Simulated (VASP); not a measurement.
Write the native input for VASP 6.6.1 that does the following.

| Item | Value |
| --- | --- |
| Task | single point |
| Functional | PBE |
| Potentials or basis | VASP PAW PBE potentials, release 64 (Ca_sv, B) |
| Cutoff | 520 eV |
| k mesh | 6 × 4 × 2 |
| Occupations | gaussian, width 0.2 eV |
| Spin | no spin polarisation |
| Dipole correction | no |
| Further INCAR settings | ALGO = Fast; EDIFF = 1e-07; NBANDS = 47 |

The structure of Ca3B2 lies in POSCAR:

```
Ca3B2
1.0
    0.0000000000      3.6415606568      0.0000000000
   -1.1619955876      0.0000000000      6.9480186813
   10.6841560835      0.0000000000     -0.0084423062
Ca B
6 4
Direct
    0.0000000000      0.7159895256      0.4713419900
    0.0000000000      0.7159895256      0.9713419900
    0.0000000000      0.0000000000      0.2500000000
    1.0000000000      0.0000000000      0.7500000000
    0.0000000000      0.2840104744      0.0286580100
    0.0000000000      0.2840104744      0.5286580100
    0.0000000000      0.5879101388      0.2109260260
    1.0000000000      0.5879101388      0.7109260260
    0.0000000000      0.4120898612      0.2890739740
    0.0000000000      0.4120898612      0.7890739740
```

These files were run (other wordings do the same):

INCAR

```
SYSTEM = Ca3B2
ALGO     = Fast           ! electronic algorithm
EDIFF    = 1E-7           ! SCF threshold, eV
ENCUT    = 520            ! plane-wave cutoff, eV
GGA      = PE             ! functional
ISIF     = 2              ! what is computed and relaxed
ISMEAR   = 0              ! smearing method
LASPH    = .TRUE.         ! aspherical terms in the spheres
LCHARG   = .FALSE.        ! write CHGCAR
LREAL    = .FALSE.        ! projectors in reciprocal space
LWAVE    = .FALSE.        ! write WAVECAR
NBANDS   = 47             ! bands
NELM     = 100            ! most SCF steps
PREC     = Accurate       ! precision mode
SIGMA    = 0.2            ! smearing width, eV
```

KPOINTS

```
k-points
0
G
  6 4 2
  0 0 0
```

Potentials or basis: VASP PAW PBE potentials, release 64 (Ca_sv, B).

Command:

```sh
$ cat potpaw_PBE.64/Ca_sv/POTCAR potpaw_PBE.64/B/POTCAR > POTCAR
$ mpirun -np 1 vasp_std > vasp.out
```

It gave:

The pressure is 0.1 GPa and the largest force is 0.034 eV/Å. The band gap on the k mesh is zero (bands 36 and 37 overlap by 0.67 eV).

Run time: 14 min on 1 thread of Intel(R) Xeon(R) Platinum 8259CL CPU @ 2.50GHz (Skylake/Cascade Lake), with other jobs on the host, peak memory 0.47 GiB.
